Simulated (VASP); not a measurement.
# AlN (R3m) in VASP: single point with PBE

Aim: the single point of AlN with PBE.

Everything below comes from runs of VASP 6.6.1. Logs are shortened: lines on timing, memory, paths and dates and some standing lists are left out, and cuts for length are marked.

## 1. The cell of the first run

It takes space group R3m (No. 160, trigonal). The conventional cell has a = 5.784 Å, b = 5.784 Å, c = 11.286 Å, α = 90.00°, β = 90.00°, γ = 120.00°. Al (site symmetry m) has 3 Al at 1.84 to 2.43 Å and 2 N at 2.11 Å within 2.5 Å. Al (site symmetry 3m) has 4 N at 1.50 to 2.01 Å within 2.1 Å. Within 2.0 Å of N (site symmetry m) lie 1 Al at 1.50 Å. Within 2.7 Å of N (site symmetry 3m) lie 1 Al at 2.01 Å and 6 N at 2.44 to 2.64 Å.

The cell was generated, and may not be a known phase.

## 2. Single point, PBE

The input, INCAR:

```
SYSTEM = AlN
ALGO = Normal ; EDIFF = 1E-6
ENCUT = 520 ; GGA = PE
ISIF = 2 ; ISMEAR = 0
LASPH = .True. ; LCHARG = .False.
LREAL = .False. ; LWAVE = .False.
NBANDS = 26 ; NELM = 60
PREC = Accurate ; SIGMA = 0.1
```

The input, KPOINTS:

```
k-points
0
Gamma
  6 6 6
  0 0 0
```

The input, POSCAR:

```
AlN
1.0
    2.8918654900      1.6696193200      3.7620743500
   -2.8918654900      1.6696193200      3.7620743500
    0.0000000000     -3.3392386400      3.7620743500
Al N
4 4
Direct
    0.7198685300      0.0387769100      0.7198685300
    0.7198685300      0.7198685300      0.0387769100
    0.0387769100      0.7198685300      0.7198685300
    0.4177347400      0.4177347400      0.4177347400
    0.2836603600      0.7302332900      0.2836603600
    0.2836603600      0.2836603600      0.7302332900
    0.7302332900      0.2836603600      0.2836603600
    0.2398468200      0.2398468200      0.2398468200
```

Potentials or basis: VASP PAW PBE potentials, release 64 (Al, N).

Run with:

```
cat potpaw_PBE.64/Al/POTCAR potpaw_PBE.64/N/POTCAR > POTCAR
mpirun -np 1 vasp_std > vasp.out
```

OUTCAR:

```text
SYSTEM = AlN
   EDIFF = 1E-6
   ENCUT = 520
   GGA = PE
   ISIF = 2
   ISMEAR = 0
   LASPH = .True.
   LREAL = .False.
   NELM = 60
   PREC = Accurate

 ion  position               nearest neighbor table
   1  0.720  0.039  0.720-   3 1.84   2 1.84   6 2.11   7 2.11   4 2.43
   2  0.720  0.720  0.039-   1 1.84   3 1.84   5 2.11   7 2.11   4 2.43
   3  0.039  0.720  0.720-   1 1.84   2 1.84   6 2.11   5 2.11   4 2.43
   4  0.418  0.418  0.418-   5 1.50   7 1.50   6 1.50   8 2.01   1 2.43   3 2.43   2 2.43
   5  0.284  0.730  0.284-   4 1.50   2 2.11   3 2.11
   6  0.284  0.284  0.730-   4 1.50   3 2.11   1 2.11
   7  0.730  0.284  0.284-   4 1.50   2 2.11   1 2.11
   8  0.240  0.240  0.240-   4 2.01

  LATTYP: Found a trigonal (rhomboedric) cell.
 ALAT       =     5.0302801215
 COS(alpha) =     0.3389994325

  Lattice vectors:

 A1 = (   2.8918654900,   1.6696193200,   3.7620743500)
 A2 = (  -2.8918654900,   1.6696193200,   3.7620743500)
 A3 = (   0.0000000000,  -3.3392386400,   3.7620743500)

Analysis of symmetry for initial positions (statically):
=====================================================================
 Subroutine PRICEL returns:
 Original cell was already a primitive cell.

 Routine SETGRP: Setting up the symmetry group for a
 trigonal (rhombohedral) supercell.

 Subroutine GETGRP returns: Found  6 space group operations
 (whereof  6 operations were pure point group operations)
 out of a pool of 12 trial point group operations.

The static configuration has the point symmetry C_3v.

Analysis of symmetry for dynamics (positions and initial velocities):
=====================================================================
 Subroutine PRICEL returns:
 Original cell was already a primitive cell.

 Routine SETGRP: Setting up the symmetry group for a
 trigonal (rhombohedral) supercell.

 Subroutine GETGRP returns: Found  6 space group operations
 (whereof  6 operations were pure point group operations)
 out of a pool of 12 trial point group operations.

The dynamic configuration has the point symmetry C_3v.

 Subroutine INISYM returns: Found  6 space group operations
 (whereof  6 operations are pure point group operations),
 and found     1 'primitive' translations

----------------------------------------------------------------------------------------

                                     Primitive cell

  volume of cell :     108.9869

  direct lattice vectors                    reciprocal lattice vectors
     2.891865490  1.669619320  3.762074350     0.172898775  0.099823154  0.088603601
    -2.891865490  1.669619320  3.762074350    -0.172898775  0.099823154  0.088603601
     0.000000000 -3.339238640  3.762074350     0.000000000 -0.199646308  0.088603601

  length of vectors
     5.030280122  5.030280122  5.030280122     0.218424464  0.218424464  0.218424464

  position of ions in fractional coordinates (direct lattice)
     0.719868530  0.038776910  0.719868530
     0.719868530  0.719868530  0.038776910
     0.038776910  0.719868530  0.719868530
     0.417734740  0.417734740  0.417734740
     0.283660360  0.730233290  0.283660360
     0.283660360  0.283660360  0.730233290
     0.730233290  0.283660360  0.283660360
     0.239846820  0.239846820  0.239846820

  ion indices of the primitive-cell ions
   primitive index   ion index
                 1           1
                 2           2
                 3           3
                 4           4
                 5           5
                 6           6
                 7           7
                 8           8

----------------------------------------------------------------------------------------

 KPOINTS: k-points

Automatic generation of k-mesh.
 Grid dimensions read from file:
 generate k-points for:    6    6    6

 Generating k-lattice:

  Cartesian coordinates                     Fractional coordinates (reciprocal lattice)
     0.028816462  0.016637192  0.014767267     0.166666667 -0.000000000 -0.000000000
    -0.028816462  0.016637192  0.014767267    -0.000000000  0.166666667 -0.000000000
     0.000000000 -0.033274385  0.014767267    -0.000000000 -0.000000000  0.166666667

  Length of vectors
     0.036404077  0.036404077  0.036404077

  Shift w.r.t. Gamma in fractional coordinates (k-lattice)
     0.000000000  0.000000000  0.000000000

 Subroutine IBZKPT returns following result:
 ===========================================

 Found     32 irreducible k-points:

 Following reciprocal coordinates:
            Coordinates               Weight
  0.000000  0.000000  0.000000      1.000000
  0.166667 -0.000000  0.000000      6.000000
  0.333333 -0.000000  0.000000      6.000000
  0.500000 -0.000000  0.000000      3.000000
  0.166667  0.166667  0.000000      6.000000
  0.333333  0.166667  0.000000     12.000000
[... 16 lines left out ...]
  0.500000  0.500000  0.166667      6.000000
 -0.333333  0.500000  0.166667     12.000000
 [... further k-points ...]
   k-points           NKPTS =     32   k-points in BZ     NKDIM =     32   number of bands    NBANDS=     26
   number of dos      NEDOS =    301   number of ions     NIONS =      8
   total plane-waves  NPLWV =  64000
   dimension x,y,z NGX =    40 NGY =   40 NGZ =   40
   dimension x,y,z NGXF=    80 NGYF=   80 NGZF=   80
   ions per type =               4   4
   NGX,Y,Z   is equivalent  to a cutoff of  13.22, 13.22, 13.22 a.u.
   NGXF,Y,Z  is equivalent  to a cutoff of  26.44, 26.44, 26.44 a.u.
 SYSTEM =  AlN
   PREC   = accura    normal or accurate (medium, high low for compatibility)
   ISTART =      0    job   : 0-new  1-cont  2-samecut
   ICHARG =      2    charge: 1-file 2-atom 10-const
   ISPIN  =      1    spin polarized calculation?
   LNONCOLLINEAR =      F non collinear calculations
   LSORBIT =      F    spin-orbit coupling
   LASPH  =      T    aspherical Exc in radial PAW
   ENCUT  =  520.0 eV  38.22 Ry    6.18 a.u.   9.35  9.35  9.35*2*pi/ulx,y,z
   NELM   =     60;   NELMIN=  2; NELMDL= -5     # of ELM steps
   EDIFF  = 0.1E-05   stopping-criterion for ELM
   LREAL  =      F    real-space projection
   EDIFFG = 0.1E-04   stopping-criterion for IOM
   NSW    =      0    number of steps for IOM
   IBRION =     -1    ionic relax: 0-MD 1-quasi-New 2-CG
   NFREE  =      0    steps in history (QN), initial steepest desc. (CG)
   ISIF   =      2    stress and relaxation
   ISYM   =      2    0-nonsym 1-usesym 2-fastsym
   POTIM  = 0.5000    time-step for ionic-motion
   TEBEG  =    0.0;   TEEND  =   0.0 temperature during run
   PSTRESS=    0.0 pullay stress
   NELECT =      32.0000    total number of electrons
   NUPDOWN=      -1.0000    fix difference up-down
   EMIN   =  10.00;   EMAX   =-10.00  energy-range for DOS
   EFERMI =   0.00;   METHOD = LEGACY
   ISMEAR =     0;   SIGMA  =   0.10  broadening in eV -4-tet -1-fermi 0-gaus
   EFERMI_NEDOS =   21; number of points for ismear=-14 and -15
   IALGO  =     38    algorithm
   IMIX   =      4    mixing-type and parameters
     AMIX     =   0.40;   BMIX     =  1.00
     AMIX_MAG =   1.60;   BMIX_MAG =  1.00
  volume/ion in A,a.u.               =      13.62        91.93
  Fermi-wavevector in a.u.,A,eV,Ry     =   1.088095  2.056201 16.108624  1.183950
  Thomas-Fermi vector in A             =   2.224269
   LORBIT       =      0    0 simple, 1 ext, 2 COOP (PROOUT), +10 PAW based schemes
   GGA     = PE    functional components
   LHFCALC =     F    Hartree Fock is set to
   AEXX    =    0.0000 exact exchange contribution
   IVDW    =     0    specifies the selected vdW correction
   LEPSILON=     F    determine dielectric tensor
   LRPA    =     F    only Hartree local field effects (RPA)
 non-spin polarized calculation
 Gauss-broadening in eV      SIGMA  =   0.10
  energy-cutoff  :      520.00
  volume of cell :      108.99
 maximum number of plane-waves:      2965
 NGX is ok and might be reduce to    40

 number of electron      31.9999998 magnetization

 Free energy of the ion-electron system (eV)
  ---------------------------------------------------
  ext. energy  EPLUGINS =         0.00000000
  ---------------------------------------------------
  free energy    TOTEN  =       -23.50294468 eV

  energy without entropy =      -23.47859464  energy(sigma->0) =      -23.49076966

 E-fermi :   4.2422     XC(G=0):  -9.6242

 val. band max:        4.2342207267   @ k =   0.5000   0.5000   0.1667
 cond. band min:       4.2640341131   @ k =   0.3333   0.3333   0.1667
 fundamental gap:      0.0298133864
 Fermi energy:         4.2421865665

 k-point     1 :       0.0000    0.0000    0.0000
  band No.  band energies     occupation
      1     -11.6611      2.00000
      2      -9.1619      2.00000
      3      -9.1619      2.00000
      4      -8.0836      2.00000
      5      -3.8757      2.00000
      6      -1.5818      2.00000
[... 18 lines left out ...]
     25      12.3038      0.00000
     26      12.3038      0.00000

 k-point     2 :       0.1667   -0.0000    0.0000
  band No.  band energies     occupation
      1     -11.5909      2.00000
      2      -9.2857      2.00000
      3      -9.1666      2.00000
      4      -8.0917      2.00000
      5      -4.0192      2.00000
      6      -1.4272      2.00000
[... 18 lines left out ...]
     25      12.4214      0.00000
     26      12.4555      0.00000

 k-point     3 :       0.3333   -0.0000    0.0000
  band No.  band energies     occupation
      1     -11.4261      2.00000
      2      -9.5581      2.00000
      3      -9.1759      2.00000
      4      -8.1022      2.00000
      5      -4.2429      2.00000
      6      -1.0191      2.00000
[... 572 lines left out ...]
 k-point    23 :       0.5000    0.5000    0.1667
  band No.  band energies     occupation
      1     -11.1775      2.00000
      2      -9.6450      2.00000
      3      -9.2661      2.00000
      4      -8.4016      2.00000
      5      -4.2864      2.00000
      6      -1.0767      2.00000
[... 18 lines left out ...]
     25      11.1731      0.00000
     26      11.4852      0.00000

 k-point    24 :      -0.3333    0.5000    0.1667
  band No.  band energies     occupation
      1     -11.1568      2.00000
      2      -9.7277      2.00000
      3      -9.2868      2.00000
      4      -8.3048      2.00000
      5      -4.3815      2.00000
      6      -0.8101      2.00000
[... 18 lines left out ...]
     25      11.3490      0.00000
     26      12.0240      0.00000

 [... further k-points ...]
[... 5 lines left out ...]
  --------------------------------------------------------------------------------------
  -------------------------------------------------------------------------------------
  Total       58.1306438     58.1306438     -4.8978777     -0.0000000      0.0000000      0.0000000
  in kB      854.5579921    854.5579930    -72.0019636     -0.0000000      0.0000000      0.0000000
  external PRESSURE =     545.7046738 kB  Pullay stress =       0.0000000 kB

 VOLUME and BASIS-vectors are now :
 -----------------------------------------------------------------------------
  energy-cutoff  :      520.00
  volume of cell :      108.99
      direct lattice vectors                 reciprocal lattice vectors
     2.891865490  1.669619320  3.762074350     0.172898775  0.099823154  0.088603601
    -2.891865490  1.669619320  3.762074350    -0.172898775  0.099823154  0.088603601
     0.000000000 -3.339238640  3.762074350     0.000000000 -0.199646308  0.088603601

 POSITION                                       TOTAL-FORCE (eV/Angst)
 -----------------------------------------------------------------------------------
      1.96963     -1.13716      5.56228       -19.822790     11.444693     -0.633120
      0.00000      2.27433      5.56228         0.000000    -22.889386     -0.633120
     -1.96963     -1.13716      5.56228        19.822790     11.444693     -0.633120
      0.00000      0.00000      4.71465         0.000000     -0.000000     -6.682162
     -1.29143      0.74561      4.88149       -12.345061      7.127424      3.237340
      0.00000     -1.49121      4.88149         0.000000    -14.254849      3.237340
      1.29143      0.74561      4.88149        12.345061      7.127424      3.237340
      0.00000      0.00000      2.70696         0.000000      0.000000     -1.130498
 -----------------------------------------------------------------------------------
    total drift:                               -0.000000     -0.000000     -0.000359

  FREE ENERGIE OF THE ION-ELECTRON SYSTEM (eV)
  ---------------------------------------------------
  free  energy   TOTEN  =       -23.5029446833 eV

  energy  without entropy=      -23.4785946417  energy(sigma->0) =      -23.49076966
```

Run time: 2.6 min. Hardware: 1 thread of Intel Xeon Platinum 8488C (Sapphire Rapids), shared host; peak memory 0.25 GiB.

What came out:

```yaml
Free_energy: -23.5029 eV
Pressure: 54.6 GPa
Largest_force: 22.898 eV/Å
Band_gap_on_the_k_mesh: zero (bands 16 and 17 overlap by 0.77 eV)
```

Forces in eV/Å, atoms in the order of the input:
```
Al  -19.823  11.445  -0.633
Al    0.000 -22.889  -0.633
Al   19.823  11.445  -0.633
Al    0.000   0.000  -6.682
N   -12.345   7.127   3.237
N     0.000 -14.255   3.237
N    12.345   7.127   3.237
N     0.000   0.000  -1.130
```

Levels at points of the mesh, in eV from the Fermi level:
```tsv
k point	band 14	band 15	band 16	band 17	band 18	band 19
(0.00, 0.00, 0.00)	-0.71	-0.58	0.59	0.59	0.70	1.41
(0.50, 0.00, 0.00)	-1.10	-0.78	-0.55	0.20	1.01	1.22
(0.50, 0.50, 0.00)	-1.20	-0.81	-0.13	0.17	0.42	1.13
(0.50, 0.50, 0.50)	-1.42	-1.33	-0.19	-0.19	0.11	1.53
```

Caveat: the stress differs along the axes, from -7 to 85 GPa; semilocal functionals underestimate gaps, and a narrow one can read as zero; forces of over 1 eV/Å act on the atoms, so gaps and moduli don't describe the material at rest.

The gap in the log of VASP goes by the Fermi energy; the results here count the filled bands.